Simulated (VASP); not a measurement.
# Sn5H2 in VASP: further runs

The runs below take Sn5H2 through single point, with PBEsol.

Program: VASP 6.6.1. These are calculated values, not measurements. Logs are shortened: lines on timing, memory, paths and dates and some standing lists are left out, and cuts for length are marked.

## 1. The cell of the first run

The cell holds a slab with vacuum, 14 atoms: a = 9.251 Å, b = 4.626 Å, c = 20.408 Å, α = 90.00°, β = 90.00°, γ = 90.00°.

## 2. Single point, PBEsol

File INCAR:

```
SYSTEM = Sn5H2
  PREC = Accurate
  ENCUT = 520
  EDIFF = 1E-6
  ISMEAR = 0
  SIGMA = 0.05
  LREAL = .FALSE.
  LASPH = .TRUE.
  NELM = 100
  ALGO = Normal
  ISIF = 2
  LWAVE = .FALSE.
  LCHARG = .FALSE.
  LDIPOL = .TRUE.
  IDIPOL = 3
  DIPOL = 0.5 0.5 0.344
  GGA = PS
  NBANDS = 85
```

File KPOINTS:

```
regular mesh
0
G
  3 6 1
  0 0 0
```

File POSCAR:

```
Sn5H2
1.0
    9.2511606991      0.0000000000      0.0000000000
    0.0000000000      4.6255803495      0.0000000000
    0.0000000000      0.0000000000     20.4076949379
Sn H
10 4
Direct
    0.5000000000      0.0000000000      0.2457963278
    0.0000000000      0.0000000000      0.2457963278
    0.7500000000      0.0000000000      0.3259322579
    0.2500000000      0.0000000000      0.3259322579
    0.7431905338      0.5000000000      0.4066355758
    0.2608839459      0.5000000000      0.4040835258
   -0.0063307957      0.5000000000      0.4900752867
    0.4989235511      0.5000000000      0.4933563526
    0.1613298297      0.0000000000      0.5137577366
    0.4404560346      0.0000000000      0.5758911625
    0.5092148627      0.3035343313      0.1962100729
    0.5092148627     -0.3035343313      0.1962100729
   -0.0092148627     -0.3035343313      0.1962100729
   -0.0092148627      0.3035343313      0.1962100729
```

Potentials or basis: VASP PAW PBE potentials, release 64 (Sn_d, H).

Launch:

```bash
cat potpaw_PBE.64/Sn_d/POTCAR potpaw_PBE.64/H/POTCAR > POTCAR
mpirun -np 1 vasp_std > vasp.out
```

OUTCAR:

```text
SYSTEM = Sn5H2
   PREC = Accurate
   ENCUT = 520
   EDIFF = 1E-6
   ISMEAR = 0
   LREAL = .FALSE.
   LASPH = .TRUE.
   NELM = 100
   ISIF = 2
   GGA = PS

 ion  position               nearest neighbor table
   1  0.500  0.000  0.246-  11 1.73  12 1.73   3 2.83   4 2.83
   2  0.000  0.000  0.246-  13 1.73  14 1.73   3 2.83   4 2.83
   3  0.750  0.000  0.326-   1 2.83   2 2.83   5 2.84   5 2.84
   4  0.250  0.000  0.326-   6 2.81   6 2.81   1 2.83   2 2.83
   5  0.743  0.500  0.407-   3 2.84   3 2.84   8 2.87   7 2.88
   6  0.261  0.500  0.404-   4 2.81   4 2.81   8 2.86   7 3.03   9 3.35   9 3.35
   7  0.994  0.500  0.490-   9 2.83   9 2.83   5 2.88   6 3.03
   8  0.499  0.500  0.493-   6 2.86   5 2.87  10 2.91  10 2.91
   9  0.161  0.000  0.514-   7 2.83   7 2.83  10 2.88   6 3.35   6 3.35
  10  0.440  0.000  0.576-   9 2.88   8 2.91   8 2.91
  11  0.509  0.304  0.196-   1 1.73
  12  0.509  0.696  0.196-   1 1.73
  13  0.991  0.696  0.196-   2 1.73
  14  0.991  0.304  0.196-   2 1.73

  LATTYP: Found a simple orthorhombic cell.
 ALAT       =     4.6255803495
 B/A-ratio  =     2.0000000000
 C/A-ratio  =     4.4119209690

  Lattice vectors:

 A1 = (   0.0000000000,  -4.6255803495,   0.0000000000)
 A2 = (   9.2511606991,   0.0000000000,   0.0000000000)
 A3 = (   0.0000000000,   0.0000000000,  20.4076949379)

Analysis of symmetry for initial positions (statically):
=====================================================================
 Subroutine PRICEL returns:
 Original cell was already a primitive cell.

 Routine SETGRP: Setting up the symmetry group for a
 simple orthorhombic supercell.

 Subroutine GETGRP returns: Found  2 space group operations
 (whereof  2 operations were pure point group operations)
 out of a pool of  8 trial point group operations.

The static configuration has the point symmetry C_1h.

Analysis of symmetry for dynamics (positions and initial velocities):
=====================================================================
 Subroutine PRICEL returns:
 Original cell was already a primitive cell.

 Routine SETGRP: Setting up the symmetry group for a
 simple orthorhombic supercell.

 Subroutine GETGRP returns: Found  2 space group operations
 (whereof  2 operations were pure point group operations)
 out of a pool of  8 trial point group operations.

The dynamic configuration has the point symmetry C_1h.

 Subroutine INISYM returns: Found  2 space group operations
 (whereof  2 operations are pure point group operations),
 and found     1 'primitive' translations

----------------------------------------------------------------------------------------

                                     Primitive cell

  volume of cell :     873.2858

  direct lattice vectors                    reciprocal lattice vectors
     9.251160699  0.000000000  0.000000000     0.108094544  0.000000000  0.000000000
     0.000000000  4.625580349  0.000000000     0.000000000  0.216189089  0.000000000
     0.000000000  0.000000000 20.407694938     0.000000000  0.000000000  0.049001124

  length of vectors
     9.251160699  4.625580349 20.407694938     0.108094544  0.216189089  0.049001124

  position of ions in fractional coordinates (direct lattice)
     0.500000000  0.000000000  0.245796328
     0.000000000  0.000000000  0.245796328
     0.750000000  0.000000000  0.325932258
     0.250000000  0.000000000  0.325932258
     0.743190534  0.500000000  0.406635576
     0.260883946  0.500000000  0.404083526
     0.993669204  0.500000000  0.490075287
     0.498923551  0.500000000  0.493356353
     0.161329830  0.000000000  0.513757737
     0.440456035  0.000000000  0.575891162
     0.509214863  0.303534331  0.196210073
     0.509214863  0.696465669  0.196210073
     0.990785137  0.696465669  0.196210073
     0.990785137  0.303534331  0.196210073

  ion indices of the primitive-cell ions
   primitive index   ion index
                 1           1
                 2           2
                 3           3
                 4           4
                 5           5
                 6           6
                 7           7
                 8           8
                 9           9
                10          10
                11          11
                12          12
                13          13
                14          14

----------------------------------------------------------------------------------------

 KPOINTS: regular mesh

Automatic generation of k-mesh.
 Grid dimensions read from file:
 generate k-points for:    3    6    1

 Generating k-lattice:

  Cartesian coordinates                     Fractional coordinates (reciprocal lattice)
     0.036031515  0.000000000  0.000000000     0.333333333  0.000000000  0.000000000
     0.000000000  0.036031515  0.000000000     0.000000000  0.166666667  0.000000000
     0.000000000  0.000000000  0.049001124     0.000000000  0.000000000  1.000000000

  Length of vectors
     0.036031515  0.036031515  0.049001124

  Shift w.r.t. Gamma in fractional coordinates (k-lattice)
     0.000000000  0.000000000  0.000000000

 Subroutine IBZKPT returns following result:
 ===========================================

 Found      8 irreducible k-points:

 Following reciprocal coordinates:
            Coordinates               Weight
  0.000000  0.000000  0.000000      1.000000
  0.333333  0.000000  0.000000      2.000000
  0.000000  0.166667  0.000000      2.000000
  0.333333  0.166667  0.000000      4.000000
  0.000000  0.333333  0.000000      2.000000
  0.333333  0.333333  0.000000      4.000000
  0.000000  0.500000  0.000000      1.000000
  0.333333  0.500000  0.000000      2.000000
   k-points           NKPTS =      8   k-points in BZ     NKDIM =      8   number of bands    NBANDS=     85
   number of dos      NEDOS =    301   number of ions     NIONS =     14
   total plane-waves  NPLWV = 403200
   dimension x,y,z NGX =    70 NGY =   36 NGZ =  160
   dimension x,y,z NGXF=   140 NGYF=   72 NGZF=  320
   ions per type =              10   4
   NGX,Y,Z   is equivalent  to a cutoff of  12.58, 12.94, 13.03 a.u.
   NGXF,Y,Z  is equivalent  to a cutoff of  25.16, 25.88, 26.07 a.u.
 SYSTEM =  Sn5H2
   PREC   = accura    normal or accurate (medium, high low for compatibility)
   ISTART =      0    job   : 0-new  1-cont  2-samecut
   ICHARG =      2    charge: 1-file 2-atom 10-const
   ISPIN  =      1    spin polarized calculation?
   LNONCOLLINEAR =      F non collinear calculations
   LSORBIT =      F    spin-orbit coupling
   LASPH  =      T    aspherical Exc in radial PAW
   ENCUT  =  520.0 eV  38.22 Ry    6.18 a.u.  17.20  8.60 37.94*2*pi/ulx,y,z
   NELM   =    100;   NELMIN=  2; NELMDL= -5     # of ELM steps
   EDIFF  = 0.1E-05   stopping-criterion for ELM
   LREAL  =      F    real-space projection
   EDIFFG = 0.1E-04   stopping-criterion for IOM
   NSW    =      0    number of steps for IOM
   IBRION =     -1    ionic relax: 0-MD 1-quasi-New 2-CG
   NFREE  =      0    steps in history (QN), initial steepest desc. (CG)
   ISIF   =      2    stress and relaxation
   ISYM   =      2    0-nonsym 1-usesym 2-fastsym
   POTIM  = 0.5000    time-step for ionic-motion
   TEBEG  =    0.0;   TEEND  =   0.0 temperature during run
   PSTRESS=    0.0 pullay stress
   NELECT =     144.0000    total number of electrons
   NUPDOWN=      -1.0000    fix difference up-down
   EMIN   =  10.00;   EMAX   =-10.00  energy-range for DOS
   EFERMI =   0.00;   METHOD = LEGACY
   ISMEAR =     0;   SIGMA  =   0.05  broadening in eV -4-tet -1-fermi 0-gaus
   EFERMI_NEDOS =   21; number of points for ismear=-14 and -15
   IALGO  =     38    algorithm
   IMIX   =      4    mixing-type and parameters
     AMIX     =   0.40;   BMIX     =  1.00
     AMIX_MAG =   1.60;   BMIX_MAG =  1.00
  volume/ion in A,a.u.               =      62.38       420.94
  Fermi-wavevector in a.u.,A,eV,Ry     =   0.897725  1.696455 10.965084  0.805911
  Thomas-Fermi vector in A             =   2.020346
   LORBIT       =      0    0 simple, 1 ext, 2 COOP (PROOUT), +10 PAW based schemes
   GGA     = PS    functional components
   LHFCALC =     F    Hartree Fock is set to
   AEXX    =    0.0000 exact exchange contribution
   IVDW    =     0    specifies the selected vdW correction
   LEPSILON=     F    determine dielectric tensor
   LRPA    =     F    only Hartree local field effects (RPA)
 non-spin polarized calculation
 Gauss-broadening in eV      SIGMA  =   0.05
  energy-cutoff  :      520.00
  volume of cell :      873.29
 maximum number of plane-waves:     23549
 NGX is ok and might be reduce to    70

 number of electron     143.9999985 magnetization

 dipolmoment           0.000000      0.000000     -0.049379 electrons x Angstroem

 Free energy of the ion-electron system (eV)
  ---------------------------------------------------
  ext. energy  EPLUGINS =         0.00000000
  ---------------------------------------------------
  free energy    TOTEN  =       -51.97897340 eV

  energy without entropy =      -51.97897340  energy(sigma->0) =      -51.97897340

 E-fermi :  -0.5775     XC(G=0):  -4.3653

 val. band max:       -0.7661935045   @ k =   0.3333   0.0000   0.0000
 cond. band min:      -0.3888896212   @ k =   0.3333   0.0000   0.0000
 fundamental gap:      0.3773038833
 Fermi energy:        -0.5775415059

 k-point     1 :       0.0000    0.0000    0.0000
  band No.  band energies     occupation
      1     -22.2223      2.00000
      2     -22.1810      2.00000
      3     -22.1678      2.00000
      4     -22.1298      2.00000
      5     -22.1059      2.00000
      6     -21.9655      2.00000
[... 76 lines left out ...]
     83       2.6573      0.00000
     84       2.7941      0.00000

 k-point     2 :       0.3333    0.0000    0.0000
  band No.  band energies     occupation
      1     -22.2223      2.00000
      2     -22.1810      2.00000
      3     -22.1678      2.00000
      4     -22.1299      2.00000
      5     -22.1060      2.00000
      6     -21.9653      2.00000
[... 511 lines left out ...]
     83       2.9441      0.00000
     84       3.3432      0.00000

 k-point     8 :       0.3333    0.5000    0.0000
  band No.  band energies     occupation
      1     -22.2374      2.00000
      2     -22.1718      2.00000
      3     -22.1450      2.00000
      4     -22.1358      2.00000
      5     -22.1029      2.00000
      6     -21.9712      2.00000
[... 76 lines left out ...]
     83       3.0677      0.00000
     84       3.3077      0.00000
 [bands above 84 left out]

------------------------ aborting loop because EDIFF is reached ----------------------------------------

 vacuum level on the upper side and lower side of the slab       (xc-potential included)        -0.353        -0.083

  FORCE on cell =-STRESS in cart. coord.  units (eV):
  Direction    XX          YY          ZZ          XY          YZ          ZX
  --------------------------------------------------------------------------------------
  -------------------------------------------------------------------------------------
  Total       -2.2549190      1.2377361     -0.6035653      0.0000000      0.0000000     -0.0827208
  in kB       -4.1369961      2.2708175     -1.1073335      0.0000000      0.0000000     -0.1517640
  external PRESSURE =      -0.9911707 kB  Pullay stress =       0.0000000 kB

 VOLUME and BASIS-vectors are now :
 -----------------------------------------------------------------------------
  energy-cutoff  :      520.00
  volume of cell :      873.29
      direct lattice vectors                 reciprocal lattice vectors
     9.251160699  0.000000000  0.000000000     0.108094544  0.000000000  0.000000000
     0.000000000  4.625580349  0.000000000     0.000000000  0.216189089  0.000000000
     0.000000000  0.000000000 20.407694938     0.000000000  0.000000000  0.049001124

 POSITION                                       TOTAL-FORCE (eV/Angst)
 -----------------------------------------------------------------------------------
      4.62558      0.00000      5.01614         0.081193      0.000000      0.133642
      0.00000      0.00000      5.01614        -0.132514      0.000000      0.158684
      6.93837      0.00000      6.65153         0.023272      0.000000      0.028426
      2.31279      0.00000      6.65153        -0.024382      0.000000     -0.454108
      6.87538      2.31279      8.29849         0.006220      0.000000      0.008682
      2.41348      2.31279      8.24641         0.024162      0.000000     -0.013065
      9.19259      2.31279     10.00131         0.003781      0.000000     -0.019381
      4.61562      2.31279     10.06827        -0.010324      0.000000      0.017269
      1.49249      0.00000     10.48461        -0.005965      0.000000      0.219496
      4.07473      0.00000     11.75261        -0.010050      0.000000     -0.127273
      4.71083      1.40402      4.00420        -0.035367     -0.033523      0.007076
      4.71083      3.22156      4.00420        -0.035367      0.033523      0.007076
      9.16591      3.22156      4.00420         0.057671      0.033189      0.016739
      9.16591      1.40402      4.00420         0.057671     -0.033189      0.016739
 -----------------------------------------------------------------------------------
    total drift:                                0.000076      0.000000     -0.000798

  FREE ENERGIE OF THE ION-ELECTRON SYSTEM (eV)
  ---------------------------------------------------
  free  energy   TOTEN  =       -51.9789734004 eV

  energy  without entropy=      -51.9789733963  energy(sigma->0) =      -51.97897340

 vacuum level on the upper side and lower side of the slab         3.534         3.810
```

It took 14 min on 1 thread of Intel Xeon 6975P-C (Granite Rapids), shared host; peak memory 0.97 GiB.

What came out:

| Quantity | Value |
| --- | --- |
| Free energy | -51.9790 eV |
| Largest force | 0.455 eV/Å |
| Band gap on the k mesh | 0.38 eV |

Forces in eV/Å, atoms in the order of the input:
```
Sn   0.081  0.000  0.134
Sn  -0.133  0.000  0.159
Sn   0.023  0.000  0.028
Sn  -0.024  0.000 -0.454
Sn   0.006  0.000  0.009
Sn   0.024  0.000 -0.013
Sn   0.004  0.000 -0.019
Sn  -0.010  0.000  0.017
Sn  -0.006  0.000  0.219
Sn  -0.010  0.000 -0.127
H   -0.035 -0.034  0.007
H   -0.035  0.034  0.007
H    0.058  0.033  0.017
H    0.058 -0.033  0.017
```

Caveat: the PAW data sets were made with another functional, which shifts forces and pressure a little; spin-orbit coupling is left out, which moves the levels of the heavy elements.

## 3. Single point, PBEsol

File INCAR:

```
PREC = Accurate ; ENCUT = 520
EDIFF = 1E-7 ; ISMEAR = 0
SIGMA = 0.05 ; LREAL = False
LASPH = True ; NELM = 80
ALGO = Normal ; ISIF = 2
LWAVE = False ; LCHARG = True
LDIPOL = True ; IDIPOL = 3
DIPOL = 0.5 0.5 0.346 ; GGA = PS
LELF = True ; LVHAR = True
LVACPOTAV = True ; NBANDS = 85
```

File KPOINTS:

```
regular mesh
0
Gamma
  3 6 1
```

File POSCAR:

```
Sn5H2
1.0
    9.2511606991      0.0000000000      0.0000000000
    0.0000000000      4.6255803495      0.0000000000
    0.0000000000      0.0000000000     20.4076949379
Sn H
10 4
Direct
    0.5000000000      0.0000000000      0.2457963278
    0.0000000000      0.0000000000      0.2457963278
    0.7500000000      0.0000000000      0.3259322579
    0.2500000000      0.0000000000      0.3259322579
    0.7378227431      0.5000000000      0.4097398516
    0.2644351207      0.5000000000      0.4054793923
   -0.0000267613      0.5000000000      0.4881899153
    0.4931106350      0.5000000000      0.5008017597
    0.1576500808      0.0000000000      0.5259590166
    0.4388091921      0.0000000000      0.5880924425
    0.5092148627      0.3035343313      0.1962100729
    0.5092148627     -0.3035343313      0.1962100729
   -0.0092148627     -0.3035343313      0.1962100729
   -0.0092148627      0.3035343313      0.1962100729
```

Potentials or basis: VASP PAW PBE potentials, release 64 (Sn_d, H).

Launch:

```bash
cat potpaw_PBE.64/Sn_d/POTCAR potpaw_PBE.64/H/POTCAR > POTCAR
mpirun -np 1 vasp_std > vasp.out
```

It took 17 min on 1 thread of Intel Xeon 6975P-C (Granite Rapids), shared host; peak memory 0.98 GiB.

Results (log left out):

```yaml
Free_energy: -51.9455 eV
Largest_force: 0.443 eV/Å
Band_gap_on_the_k_mesh: 0.22 eV
```

Forces on the atoms (eV/Å):
```
Sn   0.044  0.000  0.131
Sn  -0.097  0.000  0.181
Sn  -0.037  0.000  0.300
Sn   0.052  0.000 -0.267
Sn   0.002  0.000  0.007
Sn   0.003  0.000 -0.002
Sn   0.006  0.000 -0.010
Sn  -0.006  0.000  0.002
Sn  -0.013  0.000  0.052
Sn   0.009  0.000 -0.443
H   -0.030 -0.039  0.004
H   -0.030  0.039  0.004
H    0.048  0.028  0.021
H    0.048 -0.028  0.021
```

Levels at points of the mesh, in eV from the valence-band top:
```csv
k point,band 68,band 69,band 70,band 71,band 72,band 73,band 74,band 75,band 76,band 77
"(0.00, 0.00, 0.00)",-0.95,-0.71,-0.61,-0.34,-0.14,0.33,0.72,1.16,1.20,1.33
"(0.00, 0.50, 0.00)",-1.52,-1.26,-0.85,-0.68,-0.64,0.39,0.51,1.50,1.54,1.98
```

Caveat: the PAW data sets were made with another functional, which shifts forces and pressure a little; spin-orbit coupling is left out, which moves the levels of the heavy elements.
